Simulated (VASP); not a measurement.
Set up this calculation in VASP 6.6.1, as the native input.

* Task: relaxation of cell and atoms
* Functional: B3LYP
* Potentials or basis: VASP PAW PBE potentials, release 64 (Ta_pv, N)
* Cutoff: 800 eV
* k mesh: 5 × 5 × 5
* Occupations: fermi-dirac, width 0.05 eV
* Spin: no spin polarisation
* Dipole correction: no
* Grid for exact exchange (PRECFOCK): Normal
* Second try: timeout
* Further INCAR settings: ALGO = Normal; EDIFF = 1e-07; IBRION = 2; EDIFFG = -0.01; NSW = 60; ISIF = 3
* Share of exact exchange: 0.2

The system is TaN.

```
CELL_PARAMETERS angstrom
2.93800 0.00000 0.00000
-1.46900 2.54438 0.00000
0.00000 0.00000 2.88300
ATOMIC_POSITIONS crystal
Ta 0.33333 0.66667 0.50000
N 0.00000 0.00000 0.00000
```

The input as run:

POSCAR

```
TaN
1.0
    2.9380011100      0.0000000000      0.0000000000
   -1.4690005500      2.5443836000      0.0000000000
    0.0000000000      0.0000000000      2.8830022100
Ta N
1 1
Direct
    0.3333333333      0.6666666667      0.5000000000
    0.0000000000      0.0000000000      0.0000000000
```

INCAR.step1

```
PREC = Accurate
ENCUT = 800
EDIFF = 1E-5
ISMEAR = -1
SIGMA = 0.05
LREAL = F
LASPH = T
NELM = 120
ALGO = Normal
LWAVE = T
LCHARG = F
GGA = PE
NBANDS = 15
GGA_COMPAT = F
IBRION = 2
ISIF = 3
EDIFFG = -0.005
NELMIN = 4
NSW = 100
KPAR = 8
```

INCAR.step2

```
PREC = Accurate
ENCUT = 800
EDIFF = 1E-7
ISMEAR = -1
SIGMA = 0.05
LREAL = F
LASPH = T
NELM = 120
ALGO = Normal
ISIF = 3
LWAVE = F
LCHARG = F
GGA = B3
LHFCALC = T
AEXX = 0.2
AGGAX = 0.72
AGGAC = 0.81
ALDAC = 0.19
PRECFOCK = Normal
IBRION = 2
NSW = 60
EDIFFG = -0.01
ISTART = 1
GGA_COMPAT = F
NELMIN = 4
KPAR = 8
```

KPOINTS

```
Automatic mesh
0
Gamma
  5 5 5
```

Potentials or basis: VASP PAW PBE potentials, release 64 (Ta_pv, N).

Run with:

```bash
$ cat potpaw_PBE.64/Ta_pv/POTCAR potpaw_PBE.64/N/POTCAR > POTCAR
$ cp INCAR.step1 INCAR
$ mpirun -np 8 vasp_std > vasp.out
$ cp INCAR.step2 INCAR
$ mpirun -np 8 vasp_std > vasp.out
```

It gave:

The relaxed volume is 11.01 Å³/atom, the relaxed cell is a = 2.960 Å, b = 2.960 Å, c = 2.902 Å, α = 90.00°, β = 90.00°, γ = 120.00° and the space group after relaxing (to 0.1 Å) is P-6m2 (No. 187). The energy gained by relaxing is 5.6 meV/atom and the ionic steps are 9. The pressure after relaxing is 0.0 GPa and the band gap on the k mesh is 0.63 eV.

Caveat: the k points lie up to 0.49 Å⁻¹ apart in the final cell; the PAW data sets were made with another functional, which shifts forces and pressure a little; spin-orbit coupling is left out, which moves the levels of the heavy elements.

Wall time 72 min on 8 MPI ranks on Intel(R) Xeon(R) Platinum 8259CL CPU @ 2.50GHz (Skylake/Cascade Lake), with other jobs on the host, peak memory 0.19 GiB a rank.
